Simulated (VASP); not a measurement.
# VN2 (I4/mcm) in VASP: single point with PBEsol

Aim: the single point of VN2 with PBEsol.

Program: VASP 6.6.1. These are calculated values, not measurements. Logs are shortened: lines on timing, memory, paths and dates and some standing lists are left out, and cuts for length are marked.

### 1 The cell of the first run

Symmetry: I4/mcm, No. 140, tetragonal system. Conventional cell: a = 4.301 Å, b = 4.301 Å, c = 4.983 Å, α = 90.00°, β = 90.00°, γ = 90.00°. Within 2.8 Å of V (site symmetry 422) lie 8 N at 2.13 Å and 2 V at 2.49 Å. N (site symmetry m2m) has 1 N at 1.40 Å within 1.9 Å.

### 2 Single point, PBEsol

File INCAR:

```
ALGO     = Normal         # electronic algorithm
EDIFF    = 1E-6           # SCF threshold, eV
ENCUT    = 1330           # plane-wave cutoff, eV
GGA      = PS             # functional
GGA_COMPAT= F            
ISIF     = 2              # what is computed and relaxed
ISMEAR   = 0              # smearing method
LASPH    = T              # aspherical terms in the spheres
LCHARG   = F              # write CHGCAR
LREAL    = F              # projectors in reciprocal space
LWAVE    = F              # write WAVECAR
NBANDS   = 32             # bands
NELM     = 120            # most SCF steps
PREC     = Accurate       # precision mode
SIGMA    = 0.1            # smearing width, eV
```

File KPOINTS:

```
k-points
0
Gamma
  2 2 2
```

File POSCAR:

```
VN2
1.0
   -2.1507500000      2.1507500000      2.4913500000
    2.1507500000     -2.1507500000      2.4913500000
    2.1507500000      2.1507500000     -2.4913500000
V N
2 4
Direct
    0.2500000000      0.2500000000      0.0000000000
    0.7500000000      0.7500000000      0.0000000000
    0.1151000000      0.6151000000      0.7302000000
    0.6151000000      0.8849000000      0.5000000000
    0.8849000000      0.3849000000      0.2698000000
    0.3849000000      0.1151000000      0.5000000000
```

Potentials or basis: VASP PAW PBE potentials, release 64 (V_sv, N_h).

The run is started by

```
$ cat potpaw_PBE.64/V_sv/POTCAR potpaw_PBE.64/N_h/POTCAR > POTCAR
$ mpirun -np 1 vasp_std > vasp.out
```

OUTCAR:

```text
EDIFF = 1E-6
   ENCUT = 1330
   GGA = PS
   ISIF = 2
   ISMEAR = 0
   LASPH = T
   LREAL = F
   NELM = 120
   PREC = Accurate

 ion  position               nearest neighbor table
   1  0.250  0.250  0.000-   5 2.13   3 2.13   4 2.13   6 2.13   6 2.13   3 2.13   4 2.13   5 2.13
                             2 2.49   2 2.49
   2  0.750  0.750  0.000-   5 2.13   3 2.13   4 2.13   6 2.13   4 2.13   6 2.13   3 2.13   5 2.13
                             1 2.49   1 2.49
   3  0.115  0.615  0.730-   5 1.40   1 2.13   1 2.13   2 2.13   2 2.13
   4  0.615  0.885  0.500-   6 1.40   2 2.13   1 2.13   2 2.13   1 2.13
   5  0.885  0.385  0.270-   3 1.40   2 2.13   1 2.13   2 2.13   1 2.13
   6  0.385  0.115  0.500-   4 1.40   1 2.13   2 2.13   1 2.13   2 2.13

  LATTYP: Found a body centered tetragonal cell.
 ALAT       =     4.3015000000
 C/A-ratio  =     1.1583633616

  Lattice vectors:

 A1 = (  -2.1507500000,   2.1507500000,   2.4913500000)
 A2 = (   2.1507500000,  -2.1507500000,   2.4913500000)
 A3 = (   2.1507500000,   2.1507500000,  -2.4913500000)

Analysis of symmetry for initial positions (statically):
=====================================================================
 Subroutine PRICEL returns:
 Original cell was already a primitive cell.

 Routine SETGRP: Setting up the symmetry group for a
 body centered tetragonal supercell.

 Subroutine GETGRP returns: Found 16 space group operations
 (whereof  8 operations were pure point group operations)
 out of a pool of 16 trial point group operations.

The static configuration has the point symmetry C_4h.
 The point group associated with its full space group is D_4h.

Analysis of symmetry for dynamics (positions and initial velocities):
=====================================================================
 Subroutine PRICEL returns:
 Original cell was already a primitive cell.

 Routine SETGRP: Setting up the symmetry group for a
 body centered tetragonal supercell.

 Subroutine GETGRP returns: Found 16 space group operations
 (whereof  8 operations were pure point group operations)
 out of a pool of 16 trial point group operations.

The dynamic configuration has the point symmetry C_4h.
 The point group associated with its full space group is D_4h.

 Subroutine INISYM returns: Found 16 space group operations
 (whereof  8 operations are pure point group operations),
 and found     1 'primitive' translations

----------------------------------------------------------------------------------------

                                     Primitive cell

  volume of cell :      46.0972

  direct lattice vectors                    reciprocal lattice vectors
    -2.150750000  2.150750000  2.491350000     0.000000000  0.232477043  0.200694403
     2.150750000 -2.150750000  2.491350000     0.232477043  0.000000000  0.200694403
     2.150750000  2.150750000 -2.491350000     0.232477043  0.232477043  0.000000000

  length of vectors
     3.931701406  3.931701406  3.931701406     0.307121830  0.307121830  0.328772187

  position of ions in fractional coordinates (direct lattice)
     0.250000000  0.250000000  0.000000000
     0.750000000  0.750000000  0.000000000
     0.115100000  0.615100000  0.730200000
     0.615100000  0.884900000  0.500000000
     0.884900000  0.384900000  0.269800000
     0.384900000  0.115100000  0.500000000

  ion indices of the primitive-cell ions
   primitive index   ion index
                 1           1
                 2           2
                 3           3
                 4           4
                 5           5
                 6           6

----------------------------------------------------------------------------------------

 KPOINTS: k-points

Automatic generation of k-mesh.
 Grid dimensions read from file:
 generate k-points for:    2    2    2

 Generating k-lattice:

  Cartesian coordinates                     Fractional coordinates (reciprocal lattice)
     0.000000000  0.116238521  0.100347201     0.500000000  0.000000000  0.000000000
     0.116238521  0.000000000  0.100347201     0.000000000  0.500000000  0.000000000
     0.116238521  0.116238521  0.000000000     0.000000000  0.000000000  0.500000000

  Length of vectors
     0.153560915  0.153560915  0.164386093

  Shift w.r.t. Gamma in fractional coordinates (k-lattice)
     0.000000000  0.000000000  0.000000000

 Subroutine IBZKPT returns following result:
 ===========================================

 Found      4 irreducible k-points:

 Following reciprocal coordinates:
            Coordinates               Weight
  0.000000  0.000000  0.000000      1.000000
  0.500000 -0.000000  0.000000      4.000000
  0.500000  0.500000  0.000000      2.000000
  0.500000  0.500000  0.500000      1.000000
   k-points           NKPTS =      4   k-points in BZ     NKDIM =      4   number of bands    NBANDS=     32
   number of dos      NEDOS =    301   number of ions     NIONS =      6
   total plane-waves  NPLWV = 110592
   dimension x,y,z NGX =    48 NGY =   48 NGZ =   48
   dimension x,y,z NGXF=    96 NGYF=   96 NGZF=   96
   ions per type =               2   4
   NGX,Y,Z   is equivalent  to a cutoff of  20.30, 20.30, 20.30 a.u.
   NGXF,Y,Z  is equivalent  to a cutoff of  40.59, 40.59, 40.59 a.u.
 SYSTEM =  unknown system
   PREC   = accura    normal or accurate (medium, high low for compatibility)
   ISTART =      0    job   : 0-new  1-cont  2-samecut
   ICHARG =      2    charge: 1-file 2-atom 10-const
   ISPIN  =      1    spin polarized calculation?
   LNONCOLLINEAR =      F non collinear calculations
   LSORBIT =      F    spin-orbit coupling
   LASPH  =      T    aspherical Exc in radial PAW
   ENCUT  = 1330.0 eV  97.75 Ry    9.89 a.u.  11.69 11.69 11.69*2*pi/ulx,y,z
   NELM   =    120;   NELMIN=  2; NELMDL= -5     # of ELM steps
   EDIFF  = 0.1E-05   stopping-criterion for ELM
   LREAL  =      F    real-space projection
   EDIFFG = 0.1E-04   stopping-criterion for IOM
   NSW    =      0    number of steps for IOM
   IBRION =     -1    ionic relax: 0-MD 1-quasi-New 2-CG
   NFREE  =      0    steps in history (QN), initial steepest desc. (CG)
   ISIF   =      2    stress and relaxation
   ISYM   =      2    0-nonsym 1-usesym 2-fastsym
   POTIM  = 0.5000    time-step for ionic-motion
   TEBEG  =    0.0;   TEEND  =   0.0 temperature during run
   PSTRESS=    0.0 pullay stress
   NELECT =      46.0000    total number of electrons
   NUPDOWN=      -1.0000    fix difference up-down
   EMIN   =  10.00;   EMAX   =-10.00  energy-range for DOS
   EFERMI =   0.00;   METHOD = LEGACY
   ISMEAR =     0;   SIGMA  =   0.10  broadening in eV -4-tet -1-fermi 0-gaus
   EFERMI_NEDOS =   21; number of points for ismear=-14 and -15
   IALGO  =     38    algorithm
   IMIX   =      4    mixing-type and parameters
     AMIX     =   0.40;   BMIX     =  1.00
     AMIX_MAG =   1.60;   BMIX_MAG =  1.00
  volume/ion in A,a.u.               =       7.68        51.85
  Fermi-wavevector in a.u.,A,eV,Ry     =   1.635947  3.091492 36.413581  2.676323
  Thomas-Fermi vector in A             =   2.727335
   LORBIT       =      0    0 simple, 1 ext, 2 COOP (PROOUT), +10 PAW based schemes
   GGA     = PS    functional components
   LHFCALC =     F    Hartree Fock is set to
   AEXX    =    0.0000 exact exchange contribution
   IVDW    =     0    specifies the selected vdW correction
   LEPSILON=     F    determine dielectric tensor
   LRPA    =     F    only Hartree local field effects (RPA)
 non-spin polarized calculation
 Gauss-broadening in eV      SIGMA  =   0.10
  energy-cutoff  :     1330.00
  volume of cell :       46.10
 maximum number of plane-waves:      5082
 NGX is ok and might be reduce to    48
   NGX = 23   NGY = 23   NGZ = 23

 number of electron      46.0000002 magnetization

 Free energy of the ion-electron system (eV)
  ---------------------------------------------------
  ext. energy  EPLUGINS =         0.00000000
  ---------------------------------------------------
  free energy    TOTEN  =       -56.41762552 eV

  energy without entropy =      -56.35238637  energy(sigma->0) =      -56.38500595

 E-fermi :  11.9741     XC(G=0): -13.9143

 val. band max:       11.9274275934   @ k =   0.5000   0.5000   0.5000
 cond. band min:      12.0017624547   @ k =   0.5000   0.5000   0.0000
 fundamental gap:      0.0743348612
 Fermi energy:        11.9741203826

 k-point     1 :       0.0000    0.0000    0.0000
  band No.  band energies     occupation
      1     -53.4292      2.00000
      2     -53.2625      2.00000
      3     -27.7965      2.00000
      4     -27.3166      2.00000
      5     -27.3166      2.00000
      6     -27.3069      2.00000
      7     -27.3069      2.00000
      8     -26.9238      2.00000
      9      -9.8379      2.00000
     10      -6.8060      2.00000
     11      -1.1123      2.00000
     12      -1.1123      2.00000
     13       3.2916      2.00000
     14       3.4965      2.00000
     15       3.7477      2.00000
     16       5.2896      2.00000
     17       5.2896      2.00000
     18       8.1616      2.00000
     19       8.5528      2.00000
     20       8.9158      2.00000
     21       9.3253      2.00000
     22       9.3253      2.00000
     23       9.3359      2.00000
     24      12.7886      0.00000
     25      12.7886      0.00000
     26      12.7915      0.00000
     27      13.3586      0.00000
     28      13.7770      0.00000
     29      14.0970      0.00000
     30      14.0970      0.00000
     31      14.2899      0.00000
     32      16.4770      0.00000

 k-point     2 :       0.5000   -0.0000    0.0000
  band No.  band energies     occupation
      1     -53.3453      2.00000
      2     -53.3453      2.00000
      3     -27.3849      2.00000
      4     -27.3849      2.00000
      5     -27.3241      2.00000
      6     -27.3241      2.00000
      7     -27.3201      2.00000
      8     -27.3201      2.00000
      9      -8.3158      2.00000
     10      -8.3158      2.00000
     11      -0.6730      2.00000
     12      -0.6730      2.00000
     13       2.4602      2.00000
     14       2.4602      2.00000
     15       4.9688      2.00000
     16       4.9688      2.00000
     17       6.9145      2.00000
     18       6.9145      2.00000
     19       8.5214      2.00000
     20       8.5214      2.00000
     21       8.7641      2.00000
     22       8.7641      2.00000
     23      12.0350      0.38961
     24      12.0350      0.38961
     25      12.7122      0.00000
     26      12.7122      0.00000
     27      13.0435      0.00000
     28      13.0435      0.00000
     29      14.5778      0.00000
     30      14.5778      0.00000
     31      15.1174      0.00000
     32      15.1174      0.00000

 k-point     3 :       0.5000    0.5000    0.0000
  band No.  band energies     occupation
      1     -53.4138      2.00000
      2     -53.2756      2.00000
      3     -27.8316      2.00000
      4     -27.5033      2.00000
      5     -27.3385      2.00000
      6     -27.2886      2.00000
      7     -27.1719      2.00000
      8     -26.9101      2.00000
      9      -8.6019      2.00000
     10      -7.7314      2.00000
     11      -2.4289      2.00000
     12      -0.3877      2.00000
     13       3.5836      2.00000
     14       4.3128      2.00000
     15       4.9040      2.00000
     16       5.0785      2.00000
     17       6.1840      2.00000
     18       6.9033      2.00000
     19       6.9684      2.00000
     20       7.3322      2.00000
     21       9.2041      2.00000
     22       9.2673      2.00000
     23      10.5590      2.00000
     24      12.0018      0.69586
     25      12.6659      0.00000
     26      13.0868      0.00000
     27      13.8790      0.00000
     28      14.0917      0.00000
     29      14.1436      0.00000
     30      14.7866      0.00000
     31      14.9155      0.00000
     32      17.0893      0.00000

 k-point     4 :       0.5000    0.5000    0.5000
  band No.  band energies     occupation
      1     -53.3989      2.00000
      2     -53.2891      2.00000
      3     -27.8733      2.00000
      4     -27.4686      2.00000
      5     -27.4686      2.00000
      6     -27.1864      2.00000
      7     -27.1864      2.00000
      8     -26.8975      2.00000
      9      -8.1822      2.00000
     10      -8.0200      2.00000
     11      -0.9583      2.00000
     12      -0.9583      2.00000
     13       1.5601      2.00000
     14       4.5078      2.00000
     15       4.5078      2.00000
     16       5.2906      2.00000
     17       5.3494      2.00000
     18       5.7098      2.00000
     19       7.2902      2.00000
     20       9.7823      2.00000
     21       9.7823      2.00000
     22      11.7032      1.99987
     23      11.7349      1.99928
     24      11.8946      1.73930
     25      11.9274      1.49096
     26      12.0534      0.26202
     27      13.8399      0.00000
     28      13.8399      0.00000
     29      13.9339      0.00000
     30      14.1004      0.00000
     31      14.6213      0.00000
     32      14.6213      0.00000

------------------------ aborting loop because EDIFF is reached ----------------------------------------

  FORCE on cell =-STRESS in cart. coord.  units (eV):
  Direction    XX          YY          ZZ          XY          YZ          ZX
  --------------------------------------------------------------------------------------
  -------------------------------------------------------------------------------------
  Total       -3.5702265     -3.5702265      0.4382250      0.0000000     -0.0000000      0.0000000
  in kB     -124.0885639   -124.0885639     15.2311659      0.0000000     -0.0000000      0.0000000
  external PRESSURE =     -77.6486540 kB  Pullay stress =       0.0000000 kB

 VOLUME and BASIS-vectors are now :
 -----------------------------------------------------------------------------
  energy-cutoff  :     1330.00
  volume of cell :       46.10
      direct lattice vectors                 reciprocal lattice vectors
    -2.150750000  2.150750000  2.491350000     0.000000000  0.232477043  0.200694403
     2.150750000 -2.150750000  2.491350000     0.232477043  0.000000000  0.200694403
     2.150750000  2.150750000 -2.491350000     0.232477043  0.232477043  0.000000000

 POSITION                                       TOTAL-FORCE (eV/Angst)
 -----------------------------------------------------------------------------------
      0.00000      0.00000      1.24568         0.000000     -0.000000     -0.000000
      0.00000      0.00000      3.73703         0.000000     -0.000000     -0.000000
      2.64585      0.49510      0.00000        -0.101342     -0.101342      0.000000
      1.65565      0.49510      2.49135         0.101342     -0.101342      0.000000
     -0.49510      1.65565      2.49135         0.101342      0.101342     -0.000000
      0.49510      1.65565      0.00000        -0.101342      0.101342     -0.000000
 -----------------------------------------------------------------------------------
    total drift:                                0.000000      0.000000     -0.000000

  FREE ENERGIE OF THE ION-ELECTRON SYSTEM (eV)
  ---------------------------------------------------
  free  energy   TOTEN  =       -56.4176255208 eV

  energy  without entropy=      -56.3523863744  energy(sigma->0) =      -56.38500595
```

It took 24 s on 1 thread of AMD EPYC 9R45 (Zen 5), shared host; peak memory 0.29 GiB.

Results:

- Free energy: -56.4176 eV
- Pressure: -7.8 GPa
- Largest force: 0.143 eV/Å
- Band gap on the k mesh: zero (bands 23 and 24 overlap by 0.14 eV)

Forces in eV/Å, atoms in the order of the input:
```
V    0.000  0.000  0.000
V    0.000  0.000  0.000
N   -0.101 -0.101  0.000
N    0.101 -0.101  0.000
N    0.101  0.101  0.000
N   -0.101  0.101  0.000
```

Stress tensor (GPa, compression positive):
```
-12.41   0.00   0.00
  0.00 -12.41   0.00
  0.00   0.00   1.52
```

Levels at points of the mesh, in eV from the Fermi level:
| k point | band 21 | band 22 | band 23 | band 24 | band 25 | band 26 |
| --- | --- | --- | --- | --- | --- | --- |
| (0.00, 0.00, 0.00) | -2.65 | -2.65 | -2.64 | 0.81 | 0.81 | 0.82 |
| (0.50, 0.00, 0.00) | -3.21 | -3.21 | 0.06 | 0.06 | 0.74 | 0.74 |
| (0.50, 0.50, 0.00) | -2.77 | -2.71 | -1.42 | 0.03 | 0.69 | 1.11 |
| (0.50, 0.50, 0.50) | -2.19 | -0.27 | -0.24 | -0.08 | -0.05 | 0.08 |

Caveat: the k points lie up to 0.96 Å⁻¹ apart, too coarse for converged energies, forces and pressures; the PAW data sets were made with another functional, which shifts forces and pressure a little; the run has no spin polarisation. With open d or f shells a metallic result of PBEsol can be an artefact of self-interaction; +U or a hybrid may open a gap.

The gap in the log of VASP goes by the Fermi energy; the results here count the filled bands.